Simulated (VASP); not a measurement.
Runs of VASP 6.6.1 on BaO. Symmetry: Fm-3m, No. 225, cubic system. The conventional cell has a = 5.544 Å, b = 5.544 Å, c = 5.544 Å, α = 90.00°, β = 90.00°, γ = 90.00°. Ba (site symmetry m-3m) has 6 O at 2.77 Å within 3.7 Å. Within 3.7 Å of O (site symmetry m-3m) lie 6 Ba at 2.77 Å. 

```tsv
level	k mesh	cutoff (eV)	gap on the mesh (eV)	pressure (GPa)
PBEsol	4 × 4 × 4	600	1.87	(a)
r2SCAN	4 × 4 × 4	660	2.31	1.6
PBE	8 × 8 × 8	600	1.98	2.8
PBE	4 × 4 × 4	600	1.98	2.8
```

Alike in all rows: task single point; potentials or basis VASP PAW PBE potentials, release 64 (Ba_sv, O); no spin polarisation; cell as given; smearing gaussian 0.01 eV.

Q: Estimate the missing entries.

A: (a) -0.5.

Caveats: some runs use coarse meshes; spin-orbit coupling is left out, which moves the levels of the heavy elements; the PAW data sets were made with another functional, which shifts forces and pressure a little (at least some runs).

A k mesh can miss the band edges, and the runs leave out spin-orbit coupling on Ba.

Wall time of the runs with 2 atoms in the input: PBEsol single point, 9.5 s; PBE single point (2 runs), 12 to 28 s each; r2SCAN single point, 82 s. They ran on one MPI rank of Intel Xeon 8259CL. The times give a sense of scale, and aren't a controlled comparison. The hosts were shared with other jobs.
